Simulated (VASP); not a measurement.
# HgTe (P3_121) in VASP: single point with LDA

Aim: the single point of HgTe with LDA.

Everything below comes from runs of VASP 6.6.1. Logs are shortened: lines on timing, memory, paths and dates and some standing lists are left out, and cuts for length are marked.

**1. The cell of the first run**

The structure is trigonal, space group P3_121 (No. 152). Conventional cell: a = 4.438 Å, b = 4.438 Å, c = 10.064 Å, α = 90.00°, β = 90.00°, γ = 120.00°. Hg (site symmetry 2) has 6 Te at 2.72 to 3.54 Å within 3.6 Å. Within 3.6 Å of Te (site symmetry 2) lie 6 Hg at 2.72 to 3.54 Å.

**2. Single point, LDA**

Contents of INCAR:

```
SYSTEM = HgTe
PREC     = Accurate       ! precision mode
ENCUT    = 520            ! plane-wave cutoff, eV
EDIFF    = 1E-6           ! SCF threshold, eV
ISMEAR   = 0              ! smearing method
SIGMA    = 0.02           ! smearing width, eV
LREAL    = .False.        ! projectors in reciprocal space
LASPH    = .True.         ! aspherical terms in the spheres
NELM     = 80             ! most SCF steps
ALGO     = Normal         ! electronic algorithm
ISIF     = 2              ! what is computed and relaxed
LWAVE    = .False.        ! write WAVECAR
LCHARG   = .False.        ! write CHGCAR
NBANDS   = 36             ! bands
```

Contents of KPOINTS:

```
regular mesh
0
Gamma
  12 12 4
  0 0 0
```

Contents of POSCAR:

```
HgTe
1.0
    4.4375243313      0.0000000000      0.0000000000
   -2.2187621657      3.8430088008      0.0000000000
    0.0000000000      0.0000000000     10.0643328818
Hg Te
3 3
Direct
    0.3584143559      0.3584143559      0.0000000000
    0.0000000000      0.6415856441      0.6666666667
    0.6415856441      0.0000000000      0.3333333333
    0.4509777681      0.4509777681      0.5000000000
    0.0000000000      0.5490222319      0.1666666667
    0.5490222319      0.0000000000      0.8333333333
```

Potentials or basis: VASP PAW LDA potentials, release 64 (Hg, Te).

Run with:

```bash
$ cat potpaw_LDA.64/Hg/POTCAR potpaw_LDA.64/Te/POTCAR > POTCAR
$ mpirun -np 1 vasp_std > vasp.out
```

OUTCAR:

```text
SYSTEM = HgTe
   PREC = Accurate
   ENCUT = 520
   EDIFF = 1E-6
   ISMEAR = 0
   LREAL = .False.
   LASPH = .True.
   NELM = 80
   ISIF = 2

 ion  position               nearest neighbor table
   1  0.358  0.358  0.000-   5 2.72   6 2.72   5 3.04   6 3.04   6 3.54   5 3.54
   2  0.000  0.642  0.667-   6 2.72   4 2.72   6 3.04   4 3.04   6 3.54   4 3.54
   3  0.642  0.000  0.333-   5 2.72   4 2.72   5 3.04   4 3.04   5 3.54   4 3.54
   4  0.451  0.451  0.500-   2 2.72   3 2.72   2 3.04   3 3.04   3 3.54   2 3.54
   5  0.000  0.549  0.167-   3 2.72   1 2.72   3 3.04   1 3.04   3 3.54   1 3.54
   6  0.549  0.000  0.833-   2 2.72   1 2.72   2 3.04   1 3.04   2 3.54   1 3.54

  LATTYP: Found a hexagonal cell.
 ALAT       =     4.4375243313
 C/A-ratio  =     2.2680062419

  Lattice vectors:

 A1 = (   4.4375243313,   0.0000000000,   0.0000000000)
 A2 = (  -2.2187621657,   3.8430088008,   0.0000000000)
 A3 = (   0.0000000000,   0.0000000000,  10.0643328818)

Analysis of symmetry for initial positions (statically):
=====================================================================
 Subroutine PRICEL returns:
 Original cell was already a primitive cell.

 Routine SETGRP: Setting up the symmetry group for a
 hexagonal supercell.

 Subroutine GETGRP returns: Found  6 space group operations
 (whereof  2 operations were pure point group operations)
 out of a pool of 24 trial point group operations.

The static configuration has the point symmetry C_2 .
 The point group associated with its full space group is D_3 .

Analysis of symmetry for dynamics (positions and initial velocities):
=====================================================================
 Subroutine PRICEL returns:
 Original cell was already a primitive cell.

 Routine SETGRP: Setting up the symmetry group for a
 hexagonal supercell.

 Subroutine GETGRP returns: Found  6 space group operations
 (whereof  2 operations were pure point group operations)
 out of a pool of 24 trial point group operations.

The dynamic configuration has the point symmetry C_2 .
 The point group associated with its full space group is D_3 .

 Subroutine INISYM returns: Found  6 space group operations
 (whereof  2 operations are pure point group operations),
 and found     1 'primitive' translations

----------------------------------------------------------------------------------------

                                     Primitive cell

  volume of cell :     171.6315

  direct lattice vectors                    reciprocal lattice vectors
     4.437524331  0.000000000  0.000000000     0.225350877  0.130106390  0.000000000
    -2.218762166  3.843008801  0.000000000     0.000000000  0.260212779  0.000000000
     0.000000000  0.000000000 10.064332882     0.000000000  0.000000000  0.099360783

  length of vectors
     4.437524331  4.437524331 10.064332882     0.260212779  0.260212779  0.099360783

  position of ions in fractional coordinates (direct lattice)
     0.358414356  0.358414356  0.000000000
     0.000000000  0.641585644  0.666666667
     0.641585644  0.000000000  0.333333333
     0.450977768  0.450977768  0.500000000
     0.000000000  0.549022232  0.166666667
     0.549022232  0.000000000  0.833333333

  ion indices of the primitive-cell ions
   primitive index   ion index
                 1           1
                 2           2
                 3           3
                 4           4
                 5           5
                 6           6

----------------------------------------------------------------------------------------

 KPOINTS: regular mesh

Automatic generation of k-mesh.
 Grid dimensions read from file:
 generate k-points for:   12   12    4

 Generating k-lattice:

  Cartesian coordinates                     Fractional coordinates (reciprocal lattice)
     0.018779240  0.010842199  0.000000000     0.083333333  0.000000000  0.000000000
     0.000000000  0.021684398  0.000000000     0.000000000  0.083333333  0.000000000
     0.000000000  0.000000000  0.024840196     0.000000000  0.000000000  0.250000000

  Length of vectors
     0.021684398  0.021684398  0.024840196

  Shift w.r.t. Gamma in fractional coordinates (k-lattice)
     0.000000000  0.000000000  0.000000000

 Subroutine IBZKPT returns following result:
 ===========================================

 Found     69 irreducible k-points:

 Following reciprocal coordinates:
            Coordinates               Weight
  0.000000  0.000000  0.000000      1.000000
  0.083333  0.000000  0.000000      6.000000
  0.166667  0.000000  0.000000      6.000000
  0.250000  0.000000  0.000000      6.000000
  0.333333  0.000000  0.000000      6.000000
  0.416667  0.000000  0.000000      6.000000
[... 16 lines left out ...]
  0.166667  0.000000  0.250000      6.000000
  0.000000  0.166667  0.250000      6.000000
 [... further k-points ...]
   k-points           NKPTS =     69   k-points in BZ     NKDIM =     69   number of bands    NBANDS=     36
   number of dos      NEDOS =    301   number of ions     NIONS =      6
   total plane-waves  NPLWV = 103680
   dimension x,y,z NGX =    36 NGY =   36 NGZ =   80
   dimension x,y,z NGXF=    72 NGYF=   72 NGZF=  160
   ions per type =               3   3
   NGX,Y,Z   is equivalent  to a cutoff of  13.49, 13.49, 13.21 a.u.
   NGXF,Y,Z  is equivalent  to a cutoff of  26.97, 26.97, 26.43 a.u.
 SYSTEM =  HgTe
   PREC   = accura    normal or accurate (medium, high low for compatibility)
   ISTART =      0    job   : 0-new  1-cont  2-samecut
   ICHARG =      2    charge: 1-file 2-atom 10-const
   ISPIN  =      1    spin polarized calculation?
   LNONCOLLINEAR =      F non collinear calculations
   LSORBIT =      F    spin-orbit coupling
   LASPH  =      T    aspherical Exc in radial PAW
   ENCUT  =  520.0 eV  38.22 Ry    6.18 a.u.   8.25  8.25 18.71*2*pi/ulx,y,z
   NELM   =     80;   NELMIN=  2; NELMDL= -5     # of ELM steps
   EDIFF  = 0.1E-05   stopping-criterion for ELM
   LREAL  =      F    real-space projection
[... 7 lines left out ...]
   TEBEG  =    0.0;   TEEND  =   0.0 temperature during run
   PSTRESS=    0.0 pullay stress
   NELECT =      54.0000    total number of electrons
   NUPDOWN=      -1.0000    fix difference up-down
   EMIN   =  10.00;   EMAX   =-10.00  energy-range for DOS
   EFERMI =   0.00;   METHOD = LEGACY
   ISMEAR =     0;   SIGMA  =   0.02  broadening in eV -4-tet -1-fermi 0-gaus
   EFERMI_NEDOS =   21; number of points for ismear=-14 and -15
   IALGO  =     38    algorithm
   IMIX   =      4    mixing-type and parameters
     AMIX     =   0.40;   BMIX     =  1.00
     AMIX_MAG =   1.60;   BMIX_MAG =  1.00
  volume/ion in A,a.u.               =      28.61       193.04
  Fermi-wavevector in a.u.,A,eV,Ry     =   1.113458  2.104130 16.868340  1.239788
  Thomas-Fermi vector in A             =   2.250043
   LORBIT       =      0    0 simple, 1 ext, 2 COOP (PROOUT), +10 PAW based schemes
   GGA     = CA    functional components
   LHFCALC =     F    Hartree Fock is set to
   AEXX    =    0.0000 exact exchange contribution
   IVDW    =     0    specifies the selected vdW correction
   LEPSILON=     F    determine dielectric tensor
   LRPA    =     F    only Hartree local field effects (RPA)
 non-spin polarized calculation
 Gauss-broadening in eV      SIGMA  =   0.02
  energy-cutoff  :      520.00
  volume of cell :      171.63
 maximum number of plane-waves:      4652
 NGX is ok and might be reduce to    36
   NGX = 17   NGY = 17   NGZ = 37

 number of electron      53.9999998 magnetization

 Free energy of the ion-electron system (eV)
  ---------------------------------------------------
  ext. energy  EPLUGINS =         0.00000000
  ---------------------------------------------------
  free energy    TOTEN  =       -14.90312979 eV

  energy without entropy =      -14.90312979  energy(sigma->0) =      -14.90312979

 E-fermi :   4.5072     XC(G=0): -10.0445

 val. band max:        4.3979347920   @ k =   0.0000   0.0000   0.5000
 cond. band min:       4.7412482028   @ k =   0.5000   0.0000   0.0000
 fundamental gap:      0.3433134108
 Fermi energy:         4.5072383728

 k-point     1 :       0.0000    0.0000    0.0000
  band No.  band energies     occupation
      1      -8.1607      2.00000
      2      -7.1740      2.00000
      3      -7.1740      2.00000
      4      -3.2434      2.00000
      5      -3.2434      2.00000
      6      -3.0122      2.00000
[... 28 lines left out ...]
     35       8.7658      0.00000
     36       9.7000      0.00000

 k-point     2 :       0.0833    0.0000    0.0000
  band No.  band energies     occupation
      1      -8.1151      2.00000
      2      -7.1633      2.00000
      3      -7.1527      2.00000
      4      -3.2603      2.00000
      5      -3.2552      2.00000
      6      -3.0347      2.00000
[... 28 lines left out ...]
     35       9.0927      0.00000
     36      10.1565      0.00000

 k-point     3 :       0.1667    0.0000    0.0000
  band No.  band energies     occupation
      1      -7.9842      2.00000
      2      -7.1365      2.00000
      3      -7.0930      2.00000
      4      -3.2839      2.00000
      5      -3.2631      2.00000
      6      -3.0246      2.00000
[... 28 lines left out ...]
     35       9.4253      0.00000
     36       9.8297      0.00000

 k-point     4 :       0.2500    0.0000    0.0000
  band No.  band energies     occupation
      1      -7.7861      2.00000
      2      -7.1070      2.00000
      3      -7.0087      2.00000
      4      -3.2841      2.00000
      5      -3.2488      2.00000
      6      -3.0095      2.00000
[... 28 lines left out ...]
     35       9.7892      0.00000
     36      10.0806      0.00000

 k-point     5 :       0.3333    0.0000    0.0000
  band No.  band energies     occupation
      1      -7.5549      2.00000
      2      -7.0890      2.00000
      3      -6.9240      2.00000
      4      -3.2568      2.00000
      5      -3.2176      2.00000
      6      -3.0159      2.00000
[... 655 lines left out ...]
 k-point    22 :       0.0000    0.0833    0.2500
  band No.  band energies     occupation
      1      -8.0455      2.00000
      2      -7.5334      2.00000
      3      -6.8177      2.00000
      4      -3.4644      2.00000
      5      -3.1355      2.00000
      6      -3.0513      2.00000
[... 28 lines left out ...]
     35       9.4335      0.00000
     36      10.1149      0.00000

 k-point    23 :       0.1667    0.0000    0.2500
  band No.  band energies     occupation
      1      -7.9226      2.00000
      2      -7.4405      2.00000
      3      -6.8298      2.00000
      4      -3.4498      2.00000
      5      -3.1133      2.00000
      6      -3.0137      2.00000
[... 28 lines left out ...]
     35       9.3744      0.00000
     36       9.6005      0.00000

 k-point    24 :       0.0000    0.1667    0.2500
  band No.  band energies     occupation
      1      -7.9170      2.00000
      2      -7.4571      2.00000
      3      -6.8151      2.00000
      4      -3.4527      2.00000
      5      -3.1262      2.00000
      6      -3.0426      2.00000
[... 28 lines left out ...]
     35       9.5261      0.00000
     36      10.1329      0.00000

 [... further k-points ...]
[... 5 lines left out ...]
  --------------------------------------------------------------------------------------
  -------------------------------------------------------------------------------------
  Total        0.3902124      0.3902124      0.4512049     -0.0000000      0.0000000      0.0000000
  in kB        3.6426258      3.6426258      4.2119891     -0.0000000      0.0000000      0.0000000
  external PRESSURE =       3.8324136 kB  Pullay stress =       0.0000000 kB

 VOLUME and BASIS-vectors are now :
 -----------------------------------------------------------------------------
  energy-cutoff  :      520.00
  volume of cell :      171.63
      direct lattice vectors                 reciprocal lattice vectors
     4.437524331  0.000000000  0.000000000     0.225350877  0.130106390  0.000000000
    -2.218762166  3.843008801  0.000000000     0.000000000  0.260212779  0.000000000
     0.000000000  0.000000000 10.064332882     0.000000000  0.000000000  0.099360783

 POSITION                                       TOTAL-FORCE (eV/Angst)
 -----------------------------------------------------------------------------------
      0.79524      1.37739      0.00000         0.007195      0.012462      0.000000
     -1.42353      2.46562      6.70956         0.007195     -0.012462      0.000000
      2.84705      0.00000      3.35478        -0.014390      0.000000     -0.000000
      1.00061      1.73311      5.03217        -0.027704     -0.047984      0.000000
     -1.21815      2.10990      1.67739        -0.027704      0.047984      0.000000
      2.43630      0.00000      8.38694         0.055408     -0.000000     -0.000000
 -----------------------------------------------------------------------------------
    total drift:                               -0.000003     -0.000006      0.000000

  FREE ENERGIE OF THE ION-ELECTRON SYSTEM (eV)
  ---------------------------------------------------
  free  energy   TOTEN  =       -14.9031297945 eV

  energy  without entropy=      -14.9031297945  energy(sigma->0) =      -14.90312979
```

It took 12 min on 1 thread of AMD EPYC 7R13, shared host; peak memory 0.45 GiB.

What came out:

```
Free energy            : -14.9031 eV
Pressure               : 0.4 GPa
Largest force          : 0.055 eV/Å
Band gap on the k mesh : 0.34 eV (least direct gap 0.59 eV)
```

Forces on the atoms (eV/Å):
```
Hg   0.007  0.012  0.000
Hg   0.007 -0.012  0.000
Hg  -0.014  0.000  0.000
Te  -0.028 -0.048  0.000
Te  -0.028  0.048  0.000
Te   0.055  0.000  0.000
```

Caveat: spin-orbit coupling is left out, which moves the levels of the heavy elements.
